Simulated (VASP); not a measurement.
Here is a VASP 6.6.1 calculation.

The input INCAR:

```
SYSTEM = Li3SeF
ALGO = Normal
EDIFF = 1E-6
ENCUT = 520
GGA = PE
ISIF = 2
ISMEAR = 0
LASPH = .True.
LCHARG = .False.
LREAL = .False.
LWAVE = .False.
NBANDS = 19
NELM = 60
PREC = Accurate
SIGMA = 0.02
```

Contents of KPOINTS:

```
k-points
0
Gamma
  6 6 6
  0 0 0
```

The input POSCAR:

```
Li3SeF
1.0
    3.9965616007      0.0000000000      0.0000000000
    0.0000000000      3.9965616007      0.0000000000
    0.0000000000      0.0000000000      3.9965616007
Li Se F
3 1 1
Direct
    0.5000000000      0.0000000000      0.0000000000
    0.0000000000      0.5000000000      0.0000000000
    0.0000000000      0.0000000000      0.5000000000
    0.5000000000      0.5000000000      0.5000000000
    0.0000000000      0.0000000000      0.0000000000
```

Potentials or basis: VASP PAW PBE potentials, release 64 (Li_sv, Se, F).

Command:

```sh
$ cat potpaw_PBE.64/Li_sv/POTCAR potpaw_PBE.64/Se/POTCAR potpaw_PBE.64/F/POTCAR > POTCAR
$ mpirun -np 1 vasp_std > vasp.out
```

Predict the band gap on the k mesh.

3.76 eV (least direct gap 4.06 eV).

 A k mesh can miss the band edges.

Run time: the PBE single point behind this (5 atoms in its input) took 24 s of wall time on one MPI rank of Intel Xeon Platinum 8259CL (Skylake/Cascade Lake). The host was shared, so the time is rough.
